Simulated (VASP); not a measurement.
# CaI (Pm) in VASP: single point with PBEsol+D4

Aim: the single point of CaI with PBEsol+D4.

All numbers are computed with VASP 6.6.1; they aren't measurements. Logs are shortened: lines on timing, memory, paths and dates and some standing lists are left out, and cuts for length are marked.

## 1. The cell of the first run

The structure is monoclinic, space group Pm (No. 6). Conventional cell: a = 4.057 Å, b = 4.576 Å, c = 4.148 Å, α = 90.00°, β = 117.84°, γ = 90.00°. Within 4.3 Å of Ca (site symmetry m) lie 6 I at 3.27 to 3.35 Å and 6 Ca at 4.06 to 4.24 Å. Within 4.3 Å of I (site symmetry m) lie 6 Ca at 3.27 to 3.35 Å and 6 I at 4.06 to 4.24 Å.

## 2. Single point, PBEsol+D4

Contents of INCAR:

```
SYSTEM = CaI
  PREC = Accurate
  ENCUT = 500
  EDIFF = 1E-6
  ISMEAR = 0
  SIGMA = 0.05
  LREAL = .False.
  LASPH = .True.
  NELM = 120
  ALGO = Normal
  ISIF = 2
  LWAVE = .False.
  LCHARG = .False.
  GGA = PS
  IVDW = 13
  NBANDS = 16
  GGA_COMPAT = .False.
```

Contents of KPOINTS:

```
regular mesh
0
Gamma
  10 10 8
  0 0 0
```

Contents of POSCAR:

```
CaI
1.0
    4.1468204600      0.1036705115      0.0000000000
   -1.9836289332      3.5394166142      0.0000000000
    0.0000000000      0.0000000000      4.5762290000
Ca I
1 1
Direct
    0.0000000000      0.0000000000      0.5000000000
    0.6666666667      0.3333333333      0.0000000000
```

Potentials or basis: VASP PAW PBE potentials, release 64 (Ca_sv, I).

Started as:

```sh
> cat potpaw_PBE.64/Ca_sv/POTCAR potpaw_PBE.64/I/POTCAR > POTCAR
> mpirun -np 1 vasp_std > vasp.out
```

OUTCAR:

```text
SYSTEM = CaI
   PREC = Accurate
   ENCUT = 500
   EDIFF = 1E-6
   ISMEAR = 0
   LREAL = .False.
   LASPH = .True.
   NELM = 120
   ISIF = 2
   GGA = PS
   IVDW = 13

 ion  position               nearest neighbor table
   1  0.000  0.000  0.500-   2 3.27   2 3.27   2 3.31   2 3.31   2 3.35   2 3.35
   2  0.667  0.333  0.000-   1 3.27   1 3.27   1 3.31   1 3.31   1 3.35   1 3.35

  Warning from LATTYP: Monoclinic adjustment (A1->A3, A2->A1, A3->A2)!
  LATTYP: Found a simple monoclinic cell.
 ALAT       =     4.0573702953
 B/A-ratio  =     1.1278805401
 C/A-ratio  =     1.0223656795
 COS(beta)  =    -0.4669407584

  Lattice vectors:

 A1 = (  -1.9836289332,   3.5394166142,   0.0000000000)
 A2 = (   0.0000000000,   0.0000000000,   4.5762290000)
 A3 = (   4.1468204600,   0.1036705115,   0.0000000000)

Analysis of symmetry for initial positions (statically):
=====================================================================
 Subroutine PRICEL returns:
 Original cell was already a primitive cell.

 Routine SETGRP: Setting up the symmetry group for a
 simple monoclinic supercell.

 Subroutine GETGRP returns: Found  2 space group operations
 (whereof  2 operations were pure point group operations)
 out of a pool of  4 trial point group operations.

The static configuration has the point symmetry C_1h.

Analysis of symmetry for dynamics (positions and initial velocities):
=====================================================================
 Subroutine PRICEL returns:
 Original cell was already a primitive cell.

 Routine SETGRP: Setting up the symmetry group for a
 simple monoclinic supercell.

 Subroutine GETGRP returns: Found  2 space group operations
 (whereof  2 operations were pure point group operations)
 out of a pool of  4 trial point group operations.

The dynamic configuration has the point symmetry C_1h.

 Subroutine INISYM returns: Found  2 space group operations
 (whereof  2 operations are pure point group operations),
 and found     1 'primitive' translations

----------------------------------------------------------------------------------------

                                     Primitive cell

  volume of cell :      68.1079

  direct lattice vectors                    reciprocal lattice vectors
     4.146820460  0.103670512  0.000000000     0.237816567  0.133281802  0.000000000
    -1.983628933  3.539416614  0.000000000    -0.006965714  0.278628575  0.000000000
     0.000000000  0.000000000  4.576229000     0.000000000  0.000000000  0.218520533

  length of vectors
     4.148116139  4.057370295  4.576229000     0.272618338  0.278715633  0.218520533

  position of ions in fractional coordinates (direct lattice)
     0.000000000  0.000000000  0.500000000
     0.666666667  0.333333333  0.000000000

  ion indices of the primitive-cell ions
   primitive index   ion index
                 1           1
                 2           2

----------------------------------------------------------------------------------------

 KPOINTS: regular mesh

Automatic generation of k-mesh.
 Grid dimensions read from file:
 generate k-points for:   10   10    8

 Generating k-lattice:

  Cartesian coordinates                     Fractional coordinates (reciprocal lattice)
     0.023781657  0.013328180  0.000000000     0.100000000  0.000000000  0.000000000
    -0.000696571  0.027862857  0.000000000     0.000000000  0.100000000  0.000000000
     0.000000000  0.000000000  0.027315067     0.000000000  0.000000000  0.125000000

  Length of vectors
     0.027261834  0.027871563  0.027315067

  Shift w.r.t. Gamma in fractional coordinates (k-lattice)
     0.000000000  0.000000000  0.000000000

 Subroutine IBZKPT returns following result:
 ===========================================

 Found    260 irreducible k-points:

 Following reciprocal coordinates:
            Coordinates               Weight
  0.000000  0.000000  0.000000      1.000000
  0.100000 -0.000000  0.000000      2.000000
  0.200000 -0.000000  0.000000      2.000000
  0.300000 -0.000000  0.000000      2.000000
  0.400000  0.000000  0.000000      2.000000
  0.500000  0.000000  0.000000      1.000000
[... 16 lines left out ...]
 -0.400000  0.200000  0.000000      2.000000
 -0.300000  0.200000  0.000000      2.000000
 [... further k-points ...]
   k-points           NKPTS =    260   k-points in BZ     NKDIM =    260   number of bands    NBANDS=     16
   number of dos      NEDOS =    301   number of ions     NIONS =      2
   total plane-waves  NPLWV =  32400
   dimension x,y,z NGX =    30 NGY =   30 NGZ =   36
   dimension x,y,z NGXF=    60 NGYF=   60 NGZF=   72
   ions per type =               1   1
   NGX,Y,Z   is equivalent  to a cutoff of  12.02, 12.29, 13.08 a.u.
   NGXF,Y,Z  is equivalent  to a cutoff of  24.05, 24.58, 26.16 a.u.
 SYSTEM =  CaI
   PREC   = accura    normal or accurate (medium, high low for compatibility)
   ISTART =      0    job   : 0-new  1-cont  2-samecut
   ICHARG =      2    charge: 1-file 2-atom 10-const
   ISPIN  =      1    spin polarized calculation?
   LNONCOLLINEAR =      F non collinear calculations
   LSORBIT =      F    spin-orbit coupling
   LASPH  =      T    aspherical Exc in radial PAW
   ENCUT  =  500.0 eV  36.75 Ry    6.06 a.u.   7.56  7.40  8.34*2*pi/ulx,y,z
   NELM   =    120;   NELMIN=  2; NELMDL= -5     # of ELM steps
   EDIFF  = 0.1E-05   stopping-criterion for ELM
   LREAL  =      F    real-space projection
   EDIFFG = 0.1E-04   stopping-criterion for IOM
   NSW    =      0    number of steps for IOM
   IBRION =     -1    ionic relax: 0-MD 1-quasi-New 2-CG
   NFREE  =      0    steps in history (QN), initial steepest desc. (CG)
   ISIF   =      2    stress and relaxation
   ISYM   =      2    0-nonsym 1-usesym 2-fastsym
   POTIM  = 0.5000    time-step for ionic-motion
   TEBEG  =    0.0;   TEEND  =   0.0 temperature during run
   PSTRESS=    0.0 pullay stress
   NELECT =      17.0000    total number of electrons
   NUPDOWN=      -1.0000    fix difference up-down
   EMIN   =  10.00;   EMAX   =-10.00  energy-range for DOS
   EFERMI =   0.00;   METHOD = LEGACY
   ISMEAR =     0;   SIGMA  =   0.05  broadening in eV -4-tet -1-fermi 0-gaus
   EFERMI_NEDOS =   21; number of points for ismear=-14 and -15
   IALGO  =     38    algorithm
   IMIX   =      4    mixing-type and parameters
     AMIX     =   0.40;   BMIX     =  1.00
     AMIX_MAG =   1.60;   BMIX_MAG =  1.00
  volume/ion in A,a.u.               =      34.05       229.81
  Fermi-wavevector in a.u.,A,eV,Ry     =   1.030763  1.947859 14.455806  1.062472
  Thomas-Fermi vector in A             =   2.164877
   LORBIT       =      0    0 simple, 1 ext, 2 COOP (PROOUT), +10 PAW based schemes
   GGA     = PS    functional components
   LHFCALC =     F    Hartree Fock is set to
   AEXX    =    0.0000 exact exchange contribution
   IVDW    =    13    specifies the selected vdW correction
   LEPSILON=     F    determine dielectric tensor
   LRPA    =     F    only Hartree local field effects (RPA)
 non-spin polarized calculation
 Gauss-broadening in eV      SIGMA  =   0.05
  energy-cutoff  :      500.00
  volume of cell :       68.11
 maximum number of plane-waves:      1755
   NGX = 15   NGY = 15   NGZ = 17

 number of electron      17.0000001 magnetization

 Free energy of the ion-electron system (eV)
  ---------------------------------------------------
  ext. energy  EPLUGINS =         0.00000000
  ---------------------------------------------------
  free energy    TOTEN  =        -5.93084400 eV

  energy without entropy =       -5.92751161  energy(sigma->0) =       -5.92917781

 E-fermi :   5.4879     XC(G=0):  -8.8386

 val. band max:        5.4850835857   @ k =  -0.3000   0.3000   0.3750
 cond. band min:       5.4891292355   @ k =   0.0000   0.3000   0.2500
 fundamental gap:      0.0040456498
 Fermi energy:         5.4878774848

 k-point     1 :       0.0000    0.0000    0.0000
  band No.  band energies     occupation
      1     -36.7460      2.00000
      2     -17.8920      2.00000
      3     -17.7967      2.00000
      4     -17.7808      2.00000
      5      -9.6780      2.00000
      6       0.6651      2.00000
[... 8 lines left out ...]
     15      10.4078      0.00000
     16      10.5690      0.00000

 k-point     2 :       0.1000   -0.0000    0.0000
  band No.  band energies     occupation
      1     -36.7457      2.00000
      2     -17.8910      2.00000
      3     -17.8028      2.00000
      4     -17.7823      2.00000
      5      -9.6377      2.00000
      6       0.6761      2.00000
[... 8 lines left out ...]
     15      10.1154      0.00000
     16      11.0161      0.00000

 k-point     3 :       0.2000   -0.0000    0.0000
  band No.  band energies     occupation
      1     -36.7447      2.00000
      2     -17.8884      2.00000
      3     -17.8193      2.00000
      4     -17.7858      2.00000
      5      -9.5289      2.00000
      6       0.5408      2.00000
[... 8 lines left out ...]
     15      10.0805      0.00000
     16      11.3561      0.00000

 k-point     4 :       0.3000   -0.0000    0.0000
  band No.  band energies     occupation
      1     -36.7435      2.00000
      2     -17.8851      2.00000
      3     -17.8398      2.00000
      4     -17.7900      2.00000
      5      -9.3870      2.00000
      6      -0.2256      2.00000
[... 8 lines left out ...]
     15      10.2118      0.00000
     16      10.9688      0.00000
[... 324 lines left out ...]
 k-point    22 :       0.5000    0.2000    0.0000
  band No.  band energies     occupation
      1     -36.7417      2.00000
      2     -17.8806      2.00000
      3     -17.8517      2.00000
      4     -17.8118      2.00000
      5      -9.1913      2.00000
      6      -0.5956      2.00000
[... 8 lines left out ...]
     15      10.1250      0.00000
     16      10.5240      0.00000

 k-point    23 :      -0.4000    0.2000    0.0000
  band No.  band energies     occupation
      1     -36.7424      2.00000
      2     -17.8826      2.00000
      3     -17.8416      2.00000
      4     -17.8068      2.00000
      5      -9.2880      2.00000
      6      -0.2962      2.00000
[... 8 lines left out ...]
     15      10.3751      0.00000
     16      10.7234      0.00000

 k-point    24 :      -0.3000    0.2000    0.0000
  band No.  band energies     occupation
      1     -36.7434      2.00000
      2     -17.8853      2.00000
      3     -17.8264      2.00000
      4     -17.8021      2.00000
      5      -9.4073      2.00000
      6       0.1606      2.00000
[... 8 lines left out ...]
     15      10.2884      0.00000
     16      11.0487      0.00000

 [... further k-points ...]

------------------------ aborting loop because EDIFF is reached ----------------------------------------

  DFT-D4 for vdW energy calculation

  Edisp (eV):   -0.36309

  FORCE on cell =-STRESS in cart. coord.  units (eV):
  Direction    XX          YY          ZZ          XY          YZ          ZX
  --------------------------------------------------------------------------------------
  -------------------------------------------------------------------------------------
  Total      -1.06923    -1.04035    -1.25279    -0.31441     0.00000     0.00000
  in kB     -25.15261   -24.47329   -29.47078    -7.39610     0.00000     0.00000
  external pressure =      -26.37 kB  Pullay stress =        0.00 kB

 VOLUME and BASIS-vectors are now :
 -----------------------------------------------------------------------------
  energy-cutoff  :      500.00
  volume of cell :       68.11
      direct lattice vectors                 reciprocal lattice vectors
     4.146820460  0.103670512  0.000000000     0.237816567  0.133281802  0.000000000
    -1.983628933  3.539416614  0.000000000    -0.006965714  0.278628575  0.000000000
     0.000000000  0.000000000  4.576229000     0.000000000  0.000000000  0.218520533

 POSITION                                       TOTAL-FORCE (eV/Angst)
 -----------------------------------------------------------------------------------
      0.00000      0.00000      2.28811         0.038242     -0.004485      0.000000
      2.10334      1.24892      0.00000        -0.038242      0.004485      0.000000
 -----------------------------------------------------------------------------------
    total drift:                                0.000246     -0.000068     -0.000000

  FREE ENERGIE OF THE ION-ELECTRON SYSTEM (eV)
  ---------------------------------------------------
  free  energy   TOTEN  =        -6.2939361174 eV

  energy  without entropy=       -6.2906037288  energy(sigma->0) =       -6.29226992
```

Run time: 5 min. Hardware: 1 thread of Intel Xeon 8259CL, shared host; peak memory 0.39 GiB.

What came out:

```yaml
Free_energy: -6.2939 eV
Pressure: -2.6 GPa
Largest_force: 0.039 eV/Å
Dispersion_energy_per_atom: -0.182 eV
```

Forces in eV/Å, atoms in the order of the input:
```
Ca   0.038 -0.004  0.000
I   -0.038  0.004  0.000
```

Stress tensor (GPa, compression positive):
```
-2.52 -0.74  0.00
-0.74 -2.45  0.00
 0.00  0.00 -2.95
```

Levels at points of the mesh, in eV from the Fermi level:
| k point | band 5 | band 6 | band 7 | band 8 | band 9 | band 10 | band 11 | band 12 | band 13 | band 14 |
| --- | --- | --- | --- | --- | --- | --- | --- | --- | --- | --- |
| (0.00, 0.00, 0.00) | -15.17 | -4.82 | -3.75 | -3.54 | -1.50 | 0.53 | 2.07 | 2.40 | 2.40 | 2.47 |
| (0.50, 0.00, 0.00) | -14.70 | -6.43 | -4.69 | -3.96 | -0.14 | 1.05 | 2.07 | 2.16 | 2.91 | 3.23 |
| (0.00, 0.50, 0.00) | -14.66 | -6.43 | -4.66 | -4.14 | -0.17 | 1.05 | 1.97 | 2.13 | 2.88 | 3.22 |
| (0.50, 0.50, 0.00) | -14.62 | -6.42 | -4.63 | -4.32 | -0.21 | 1.05 | 1.87 | 2.12 | 2.90 | 3.29 |
| (0.00, 0.00, 0.50) | -14.95 | -6.60 | -3.62 | -3.44 | 1.31 | 1.40 | 1.65 | 1.93 | 2.17 | 2.39 |
| (0.50, 0.00, 0.50) | -14.64 | -6.00 | -5.67 | -4.10 | -0.65 | 1.72 | 2.25 | 3.15 | 3.43 | 3.53 |
| (0.00, 0.50, 0.50) | -14.60 | -6.01 | -5.62 | -4.28 | -0.56 | 1.60 | 2.27 | 3.12 | 3.41 | 3.64 |
| (0.50, 0.50, 0.50) | -14.57 | -6.01 | -5.58 | -4.45 | -0.48 | 1.49 | 2.30 | 3.20 | 3.42 | 3.66 |

Caveat: the PAW data sets were made with another functional, which shifts forces and pressure a little; spin-orbit coupling is left out, which moves the levels of the heavy elements; an odd number of electrons without spin polarisation forces a metal; a magnetic or distorted state may lie lower; pairwise dispersion overbinds metals, which lowers pressure and volume.
